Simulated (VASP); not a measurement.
# LiSi16 (a cell with a defect) in VASP: notebook

Runs on LiSi16 (a cell with a defect). Level: PBEsol. Tasks: single point.

Program: VASP 6.6.1. These are calculated values, not measurements. Logs are shortened: lines on timing, memory, paths and dates and some standing lists are left out, and cuts for length are marked.

## (1) The cell of the first run

The cell holds a defect, 17 atoms: a = 7.679 Å, b = 7.679 Å, c = 7.679 Å, α = 60.00°, β = 60.00°, γ = 60.00°.

## (2) Single point, PBEsol, collinear spin

File INCAR:

```
PREC = Accurate ; ENCUT = 520
EDIFF = 1E-6 ; ISMEAR = -1
SIGMA = 0.05 ; LREAL = Auto
LASPH = True ; NELM = 150
ALGO = Normal ; ISIF = 2
LWAVE = False ; LCHARG = True
ISPIN = 2 ; MAGMOM = 0 0 0 0 0 0 0 0 0 0 0 0 0 0 0 0 1
LORBIT = 11 ; GGA = PS
LELF = True ; LVHAR = True
NBANDS = 52
```

File KPOINTS:

```
regular mesh
0
Gamma
  2 2 2
```

File POSCAR:

```
LiSi16
1.0
    0.0000000000      5.4300000000      5.4300000000
    5.4300000000      0.0000000000      5.4300000000
    5.4300000000      5.4300000000      0.0000000000
Si Li
16 1
Direct
   -0.0049447514     -0.0258655617     -0.0207826888
    0.1568324125      0.0983793738      0.0829097606
    0.0380110497     -0.0201473297      0.4475138122
    0.1244290976      0.1054972376      0.5952025783
   -0.0104235727      0.4659852670     -0.0153222836
    0.0715193370      0.5867127072      0.1529926335
   -0.0631123389      0.4756353591      0.5222099448
    0.0959944751      0.6093646409      0.5989226519
    0.5287292818     -0.0096685083     -0.0520073665
    0.6290423573      0.0858379374      0.1019889503
    0.4901381215      0.0331767956      0.4759760589
    0.6431123389      0.1281399632      0.6041804788
    0.4769981584      0.4628360958     -0.0136464088
    0.6073941068      0.6002486188      0.1149815838
    0.4618416206      0.5041988950      0.4887292818
    0.5658379374      0.6564088398      0.6088029466
    0.1952486188      0.7187661142      0.7865561694
```

Potentials or basis: VASP PAW PBE potentials, release 64 (Si, Li_sv).

Started as:

```console
$ cat potpaw_PBE.64/Si/POTCAR potpaw_PBE.64/Li_sv/POTCAR > POTCAR
$ mpirun -np 1 vasp_std > vasp.out
```

OUTCAR:

```text
PREC = Accurate
   ENCUT = 520
   EDIFF = 1E-6
   ISMEAR = -1
   LREAL = Auto
   LASPH = True
   NELM = 150
   ISIF = 2
   ISPIN = 2
   LORBIT = 11
   GGA = PS

 ion  position               nearest neighbor table
   1  0.995  0.974  0.979-  10 2.30   4 2.41  17 2.45   2 2.45   6 2.46
   2  0.157  0.098  0.083-   3 2.29   5 2.32   9 2.33   1 2.45
   3  0.038  0.980  0.448-   4 2.27   2 2.29   8 2.36  12 2.49  17 2.79
   4  0.124  0.105  0.595-   3 2.27  11 2.33   7 2.36   1 2.41  17 2.47
   5  0.990  0.466  0.985-   2 2.32   6 2.35  14 2.40   8 2.42  17 2.51
   6  0.072  0.587  0.153-  17 2.30   7 2.32   5 2.35   1 2.46  13 2.55
   7  0.937  0.476  0.522-   6 2.32   8 2.34  16 2.36   4 2.36
   8  0.096  0.609  0.599-  15 2.30   7 2.34   3 2.36   5 2.42  17 2.51
   9  0.529  0.990  0.948-  12 2.16  10 2.21   2 2.33  14 2.47
  10  0.629  0.086  0.102-   9 2.21   1 2.30  13 2.37  11 2.40
  11  0.490  0.033  0.476-   4 2.33  12 2.37  16 2.39  10 2.40
  12  0.643  0.128  0.604-   9 2.16  11 2.37  15 2.39   3 2.49
  13  0.477  0.463  0.986-  10 2.37  16 2.41  14 2.49   6 2.55  17 2.64
  14  0.607  0.600  0.115-  15 2.35   5 2.40   9 2.47  13 2.49
  15  0.462  0.504  0.489-   8 2.30  14 2.35  16 2.37  12 2.39  17 2.80
  16  0.566  0.656  0.609-   7 2.36  17 2.37  15 2.37  11 2.39  13 2.41
  17  0.195  0.719  0.787-   6 2.30  16 2.37   1 2.45   4 2.47   5 2.51   8 2.51  13 2.64   3 2.79
                            15 2.80

  LATTYP: Found a face centered cubic cell.
 ALAT       =    10.8600000000

  Lattice vectors:

 A1 = (   0.0000000000,   5.4300000000,   5.4300000000)
 A2 = (   5.4300000000,   0.0000000000,   5.4300000000)
 A3 = (   5.4300000000,   5.4300000000,   0.0000000000)

Analysis of symmetry for initial positions (statically):
=====================================================================
 Subroutine PRICEL returns:
 Original cell was already a primitive cell.

 Routine SETGRP: Setting up the symmetry group for a
 face centered cubic supercell.

 Subroutine GETGRP returns: Found  1 space group operations
 (whereof  1 operations were pure point group operations)
 out of a pool of 48 trial point group operations.

The static configuration has the point symmetry C_1 .

Analysis of symmetry for dynamics (positions and initial velocities):
=====================================================================
 Subroutine PRICEL returns:
 Original cell was already a primitive cell.

 Routine SETGRP: Setting up the symmetry group for a
 face centered cubic supercell.

 Subroutine GETGRP returns: Found  1 space group operations
 (whereof  1 operations were pure point group operations)
 out of a pool of 48 trial point group operations.

The dynamic configuration has the point symmetry C_1 .

Analysis of structural, dynamic, and magnetic symmetry:
=====================================================================
 Subroutine PRICEL returns:
 Original cell was already a primitive cell.

 Routine SETGRP: Setting up the symmetry group for a
 face centered cubic supercell.

 Subroutine GETGRP returns: Found  1 space group operations
 (whereof  1 operations were pure point group operations)
 out of a pool of 48 trial point group operations.

The overall configuration has the point symmetry C_1 .

 Subroutine INISYM returns: Found  1 space group operations
 (whereof  1 operations are pure point group operations),
 and found     1 'primitive' translations

----------------------------------------------------------------------------------------

                                     Primitive cell

  volume of cell :     320.2060

  direct lattice vectors                    reciprocal lattice vectors
     0.000000000  5.430000000  5.430000000    -0.092081031  0.092081031  0.092081031
     5.430000000  0.000000000  5.430000000     0.092081031 -0.092081031  0.092081031
     5.430000000  5.430000000  0.000000000     0.092081031  0.092081031 -0.092081031

  length of vectors
     7.679179644  7.679179644  7.679179644     0.159489025  0.159489025  0.159489025

  position of ions in fractional coordinates (direct lattice)
     0.995055249  0.974134438  0.979217311
     0.156832413  0.098379374  0.082909761
     0.038011050  0.979852670  0.447513812
     0.124429098  0.105497238  0.595202578
     0.989576427  0.465985267  0.984677716
     0.071519337  0.586712707  0.152992633
[... 9 lines left out ...]
     0.565837937  0.656408840  0.608802947
     0.195248619  0.718766114  0.786556169

  ion indices of the primitive-cell ions
   primitive index   ion index
                 1           1
                 2           2
                 3           3
                 4           4
                 5           5
                 6           6
[... 9 lines left out ...]
                16          16
                17          17

----------------------------------------------------------------------------------------

 KPOINTS: regular mesh

[... 71 lines left out ...]
  volume/ion in A,a.u.               =      18.84       127.11
  Fermi-wavevector in a.u.,A,eV,Ry     =   0.971904  1.836632 12.852022  0.944597
  Thomas-Fermi vector in A             =   2.102159
   LORBIT       =     11    0 simple, 1 ext, 2 COOP (PROOUT), +10 PAW based schemes
   GGA     = PS    functional components
   LHFCALC =     F    Hartree Fock is set to
   AEXX    =    0.0000 exact exchange contribution
   IVDW    =     0    specifies the selected vdW correction
   LEPSILON=     F    determine dielectric tensor
   LRPA    =     F    only Hartree local field effects (RPA)
 spin polarized calculation
  energy-cutoff  :      520.00
  volume of cell :      320.21
 maximum number of plane-waves:      8646
 NGX is ok and might be reduce to    60

 number of electron      67.0000001 magnetization      -0.0001370

 number of electron      67.0000001 magnetization       0.0000062

 Free energy of the ion-electron system (eV)
  ---------------------------------------------------
  ext. energy  EPLUGINS =         0.00000000
  ---------------------------------------------------
  free energy    TOTEN  =       -90.81976477 eV

  energy without entropy =      -90.80462606  energy(sigma->0) =      -90.81219541

 E-fermi :   6.5362     XC(G=0):  -9.6839

 val. band max:        6.4098793771   @ k =   0.0000   0.0000   0.0000
 cond. band min:       6.6403895744   @ k =   0.0000   0.0000   0.5000
 fundamental gap:      0.2305101973
 Fermi energy:         6.5361668630

 spin component 1

 k-point     1 :       0.0000    0.0000    0.0000
  band No.  band energies     occupation
      1     -39.5383      1.00000
      2      -6.0679      1.00000
      3      -3.9195      1.00000
      4      -3.7164      1.00000
      5      -3.6729      1.00000
      6      -3.6113      1.00000
[... 373 lines left out ...]
     44       9.9588      0.00000
     45      10.1018      0.00000
 Fermi energy:         6.5361668630

 spin component 2

 k-point     1 :       0.0000    0.0000    0.0000
  band No.  band energies     occupation
      1     -39.5383      1.00000
      2      -6.0679      1.00000
      3      -3.9195      1.00000
      4      -3.7164      1.00000
      5      -3.6729      1.00000
      6      -3.6113      1.00000
[... 373 lines left out ...]
     44       9.9588      0.00000
     45      10.1019      0.00000
 [bands above 45 left out]

------------------------ aborting loop because EDIFF is reached ----------------------------------------

  FORCE on cell =-STRESS in cart. coord.  units (eV):
  Direction    XX          YY          ZZ          XY          YZ          ZX
  --------------------------------------------------------------------------------------
  -------------------------------------------------------------------------------------
  Total        3.1878992      3.8737426      2.3618101      3.7960035     -0.4611848     -1.1670478
  in kB       15.9509177     19.3825924     11.8175127     18.9936179     -2.3075765     -5.8394206
  external PRESSURE =      15.7170076 kB  Pullay stress =       0.0000000 kB

 VOLUME and BASIS-vectors are now :
 -----------------------------------------------------------------------------
  energy-cutoff  :      520.00
  volume of cell :      320.21
      direct lattice vectors                 reciprocal lattice vectors
     0.000000000  5.430000000  5.430000000    -0.092081031  0.092081031  0.092081031
     5.430000000  0.000000000  5.430000000     0.092081031 -0.092081031  0.092081031
     5.430000000  5.430000000  0.000000000     0.092081031  0.092081031 -0.092081031

 POSITION                                       TOTAL-FORCE (eV/Angst)
 -----------------------------------------------------------------------------------
     10.60670     10.72030     10.69270         0.117530      0.910886      0.289137
      0.98440      1.30180      1.38580        -0.616120     -0.873474     -0.210385
      7.75060      2.63640      5.52700         0.544515     -0.672064     -1.393353
      3.80480      3.90760      1.24850         1.259301      0.229782      0.503361
      7.87710     10.72020      7.90370         0.429325     -0.546801     -0.412536
      4.01660      1.21910      3.57420        -0.388747      0.466369      0.992077
[... 9 lines left out ...]
      6.87010      6.37830      6.63680        -0.415664      0.849720      0.302221
      8.17390      5.33120      4.96310        -0.377821     -0.262782     -0.030169
 -----------------------------------------------------------------------------------
    total drift:                               -0.000012     -0.000953      0.006941

  FREE ENERGIE OF THE ION-ELECTRON SYSTEM (eV)
  ---------------------------------------------------
  free  energy   TOTEN  =       -90.8197647654 eV

  energy  without entropy=      -90.8046260597  energy(sigma->0) =      -90.81219541

 total charge

# of ion       s       p       d       tot
------------------------------------------
    1        0.748   0.925   0.000   1.673
    2        0.748   0.942   0.000   1.690
    3        0.748   0.947   0.000   1.694
    4        0.747   0.959   0.000   1.705
    5        0.741   0.943   0.000   1.684
    6        0.750   0.923   0.000   1.673
[... 9 lines left out ...]
   16        0.750   0.941   0.000   1.691
   17        2.036   0.118   0.000   2.154
--------------------------------------------------
tot         13.998  15.127   0.000  29.125

 magnetization (x)

# of ion       s       p       d       tot
------------------------------------------
    1       -0.000  -0.000   0.000  -0.000
    2        0.000   0.000   0.000   0.000
    3       -0.000  -0.000   0.000  -0.000
    4       -0.000  -0.000   0.000  -0.000
    5       -0.000  -0.000   0.000  -0.000
    6       -0.000  -0.000   0.000  -0.000
[... 9 lines left out ...]
   16       -0.000  -0.000   0.000  -0.000
   17       -0.000  -0.000   0.000  -0.000
--------------------------------------------------
tot         -0.000  -0.000   0.000  -0.000
```

Run time: 14 min. Hardware: 1 thread of Intel Xeon 6975P-C (Granite Rapids), shared host; peak memory 0.7 GiB.

Results:

- Free energy: -90.8198 eV
- Largest force: 3.109 eV/Å
- Net moment: 0.00 μB per cell
- Valence electrons inside the program's atomic spheres: Si 1.67, 1.69, 1.71, 1.68, 1.70, 1.75, 1.63, 1.64 (each value once); Li 2.15

Forces in eV/Å, atoms in the order of the input:
```
Si   0.118  0.911  0.289
Si  -0.616 -0.873 -0.210
Si   0.545 -0.672 -1.393
Si   1.259  0.230  0.503
Si   0.429 -0.547 -0.413
Si  -0.389  0.466  0.992
Si  -0.088 -0.134  0.179
Si   0.299  0.140 -0.460
Si  -0.089  1.003 -2.941
Si   1.593  0.409  0.874
Si  -0.811  0.115 -0.232
Si  -1.493 -1.369  1.728
Si   1.297  0.094  0.121
Si  -0.610 -0.789  0.273
Si  -0.650  0.431  0.418
Si  -0.416  0.850  0.302
Li  -0.378 -0.263 -0.030
```

Levels at points of the mesh, in eV from the Fermi level:
Spin up:
| k point | band 31 | band 32 | band 33 | band 34 | band 35 | band 36 |
| --- | --- | --- | --- | --- | --- | --- |
| (0.00, 0.00, 0.00) | -0.74 | -0.66 | -0.48 | -0.22 | -0.20 | -0.15 |
| (0.50, 0.00, 0.00) | -1.37 | -1.28 | -1.11 | 0.31 | 0.32 | 0.58 |
| (0.00, 0.50, 0.00) | -1.40 | -1.14 | -0.95 | 0.22 | 0.51 | 0.67 |
| (0.00, 0.00, 0.50) | -1.34 | -1.13 | -1.04 | 0.10 | 0.62 | 0.71 |
| (0.50, 0.50, 0.50) | -1.32 | -1.26 | -1.02 | 0.35 | 0.42 | 0.68 |
| (0.50, 0.50, 0.00) | -1.85 | -1.72 | -1.53 | 0.25 | 0.33 | 1.24 |
| (0.00, 0.50, 0.50) | -1.78 | -1.77 | -1.51 | 0.30 | 0.45 | 1.28 |
| (0.50, 0.00, 0.50) | -1.88 | -1.71 | -1.61 | 0.35 | 0.50 | 1.30 |
Spin down:
```
           k point  band 30  band 31  band 32  band 33  band 34  band 35  band 36  band 37
(0.00, 0.00, 0.00)    -1.42    -0.74    -0.66    -0.48    -0.22    -0.20    -0.15    -0.13
(0.50, 0.00, 0.00)    -1.45    -1.37    -1.28    -1.11     0.31     0.32     0.58     0.65
(0.00, 0.50, 0.00)    -1.68    -1.40    -1.14    -0.95     0.22     0.51     0.67     0.72
(0.00, 0.00, 0.50)    -1.74    -1.34    -1.13    -1.04     0.10     0.62     0.71     0.76
(0.50, 0.50, 0.50)    -1.62    -1.32    -1.26    -1.02     0.35     0.42     0.68     0.74
(0.50, 0.50, 0.00)    -2.10    -1.85    -1.72    -1.53     0.25     0.33     1.24     1.42
(0.00, 0.50, 0.50)    -2.06    -1.78    -1.77    -1.51     0.30     0.45     1.28     1.41
(0.50, 0.00, 0.50)    -1.92    -1.88    -1.71    -1.61     0.35     0.50     1.30     1.35
```

Caveat: the k points lie up to 0.50 Å⁻¹ apart; the cutoff is under 1.25 times the usual one of these potentials, so pressure, stress and relaxed cells hold a basis-set (Pulay) error; the atoms stand as in a frame of molecular dynamics; the PAW data sets were made with another functional, which shifts forces and pressure a little.

## (3) Single point, PBEsol, collinear spin

File INCAR:

```
SYSTEM = LiSi16
PREC = Accurate ; ENCUT = 520
EDIFF = 1E-6 ; ISMEAR = -1
SIGMA = 0.05 ; LREAL = Auto
LASPH = .TRUE. ; NELM = 150
ALGO = Normal ; ISIF = 2
LWAVE = .FALSE. ; LCHARG = .FALSE.
ISPIN = 2 ; MAGMOM = 0 0 0 0 0 0 0 0 0 0 0 0 0 0 0 0 1
LORBIT = 11 ; GGA = PS
NBANDS = 52
```

File KPOINTS:

```
Automatic mesh
0
G
  2 2 2
  0 0 0
```

File POSCAR:

```
LiSi16
1.0
    0.0000000000      5.4300000000      5.4300000000
    5.4300000000      0.0000000000      5.4300000000
    5.4300000000      5.4300000000      0.0000000000
Si Li
16 1
Direct
    0.0517863720     -0.0423204420     -0.0100368324
    0.1666482505      0.1184346225      0.0723388582
   -0.0165930018     -0.0244935543      0.4516942910
    0.0961878453      0.1384530387      0.5875322284
   -0.0263535912      0.4911418048     -0.0142725599
    0.1082688766      0.5835359116      0.1555801105
   -0.0804235727      0.4920073665      0.5295948435
    0.0937937385      0.5974953959      0.6075322284
    0.5452117864     -0.0558931860     -0.0203499079
    0.6573572744      0.1021823204      0.1110957643
    0.4823296501      0.0134346225      0.4678913444
    0.6343738490      0.1335267035      0.5724953959
    0.4643646409      0.4629834254      0.0080110497
    0.6063167587      0.5912154696      0.0895580110
    0.4822559853      0.4997513812      0.4619060773
    0.5546869245      0.6455524862      0.6328821363
    0.1595856354      0.7581860037      0.7429373849
```

Potentials or basis: VASP PAW PBE potentials, release 64 (Si, Li_sv).

Started as:

```console
$ cat potpaw_PBE.64/Si/POTCAR potpaw_PBE.64/Li_sv/POTCAR > POTCAR
$ mpirun -np 1 vasp_std > vasp.out
```

It took 14 min on 1 thread of Intel Xeon 6975P-C (Granite Rapids), shared host; peak memory 0.71 GiB.

The run converged. Its results:

| Property | Result |
| --- | --- |
| Free energy | -90.2345 eV |
| Largest force | 2.496 eV/Å |
| Net moment | 0.00 μB per cell |
| Valence electrons inside the program's atomic spheres | Si 1.66, 1.68, 1.67, 1.65, 1.71, 1.70, 1.64, 1.69, 1.73, 1.74 (each value once); Li 2.14 |

Forces in eV/Å, atoms in the order of the input:
```
Si  -0.077 -1.842 -0.560
Si   0.533  0.870 -0.134
Si  -0.363  0.889  1.871
Si  -0.906  1.007 -0.936
Si  -0.305  0.935 -0.037
Si   0.646 -1.386 -0.857
Si  -0.536 -0.323  0.496
Si  -0.254  0.053  0.459
Si   0.925 -1.268  1.940
Si  -1.630 -0.249 -0.274
Si   1.051  0.068 -0.173
Si   1.026  0.152 -2.072
Si  -1.288 -0.071  0.038
Si   0.842  1.113  0.432
Si   0.672 -0.059 -0.226
Si  -0.726 -0.233 -0.286
Li   0.390  0.344  0.318
```

Levels at points of the mesh, in eV from the Fermi level:
Spin up:
| k point | band 31 | band 32 | band 33 | band 34 | band 35 | band 36 |
| --- | --- | --- | --- | --- | --- | --- |
| (0.00, 0.00, 0.00) | -0.93 | -0.72 | -0.41 | -0.26 | -0.20 | -0.07 |
| (0.50, 0.00, 0.00) | -1.38 | -1.01 | -0.87 | -0.06 | 0.30 | 0.48 |
| (0.00, 0.50, 0.00) | -1.41 | -1.11 | -0.70 | 0.16 | 0.33 | 0.66 |
| (0.00, 0.00, 0.50) | -1.37 | -1.21 | -1.08 | 0.29 | 0.40 | 0.62 |
| (0.50, 0.50, 0.50) | -1.41 | -1.37 | -0.91 | 0.26 | 0.50 | 0.55 |
| (0.50, 0.50, 0.00) | -1.86 | -1.49 | -1.44 | 0.26 | 0.35 | 1.16 |
| (0.00, 0.50, 0.50) | -1.75 | -1.59 | -1.57 | 0.21 | 0.52 | 1.22 |
| (0.50, 0.00, 0.50) | -1.78 | -1.62 | -1.48 | 0.26 | 0.43 | 1.28 |
Spin down:
```
           k point  band 31  band 32  band 33  band 34  band 35  band 36
(0.00, 0.00, 0.00)    -0.93    -0.72    -0.41    -0.26    -0.20    -0.07
(0.50, 0.00, 0.00)    -1.38    -1.01    -0.87    -0.06     0.30     0.48
(0.00, 0.50, 0.00)    -1.41    -1.11    -0.70     0.16     0.33     0.66
(0.00, 0.00, 0.50)    -1.37    -1.21    -1.08     0.29     0.40     0.62
(0.50, 0.50, 0.50)    -1.41    -1.37    -0.91     0.26     0.50     0.55
(0.50, 0.50, 0.00)    -1.86    -1.49    -1.44     0.26     0.35     1.16
(0.00, 0.50, 0.50)    -1.75    -1.59    -1.57     0.21     0.52     1.22
(0.50, 0.00, 0.50)    -1.78    -1.62    -1.48     0.26     0.43     1.28
```

Caveat: the k points lie up to 0.50 Å⁻¹ apart; the cutoff is under 1.25 times the usual one of these potentials, so pressure, stress and relaxed cells hold a basis-set (Pulay) error; the atoms stand as in a frame of molecular dynamics; the PAW data sets were made with another functional, which shifts forces and pressure a little.
